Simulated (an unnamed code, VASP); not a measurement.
CuO2 in VASP and in the unnamed code

```
Cu O
1.0
     1.41261   -5.21075    0.00000
     1.41261    5.21075    0.00000
     0.00000    0.00000    4.34342
Cu O
2 4
Direct
  0.83275 0.16725 0.25000
  0.16725 0.83275 0.75000
  0.44851 0.55149 0.25000
  0.55149 0.44851 0.75000
  0.21103 0.78897 0.25000
  0.78897 0.21103 0.75000
```

Alike in both runs: task single point; functional PBEsol; k mesh 6 × 6 × 4; occupations gaussian, width 0.1 eV; collinear spin.

```csv
,VASP,unnamed code
version,VASP 6.6.1,unnamed code
potentials or method,"VASP PAW PBE potentials, release 64 (Cu_sv_GW, O)","scalar-relativistic, plane waves, PAW"
plane-wave cutoff (eV),820,420
valence electrons in the cell,62,62
```

```tsv
	VASP	unnamed code	unnamed code less VASP
gap on the k mesh at the Fermi level (eV)	none	none	-
pressure (GPa)	-8.6	-8.3	+0.28
traceless stress, the component that is largest in VASP (GPa)	-1.97	-2.30	-0.329
rms of the force components (eV/Å)	0.234	0.244	+0.0106
net moment per atom (μB)	0.16	0.16	-0.001
size of the moment on the site where the two differ most (μB)	0.06	0.07	+0.005
```

VASP's potentials were made for PBE, not for PBEsol. Site moments also hang on the region over which each program counts them. Atom by atom the forces differ by 0.011 eV/Å (rms over components). A gap of «none» marks a metal or a gap that the smearing closes. With one functional, cell and mesh, what is left measures potentials, basis and numerics.

The k mesh is coarse, so the values compare programs but aren't converged.

Cost of the runs:

- unnamed code: 30 s of wall time on 1 thread of an Arm Neoverse V1, started by `dft run input.yaml --threads 1 --pin off --max-ram 2560MiB --backend cpu --events-out ev --progress --plain --runs-dir out`.

Each time is that of a single run on a host shared with other jobs, which can slow it. A time includes anything else that the run computed. The unnamed code was a development build. These times show the scale of the cost.
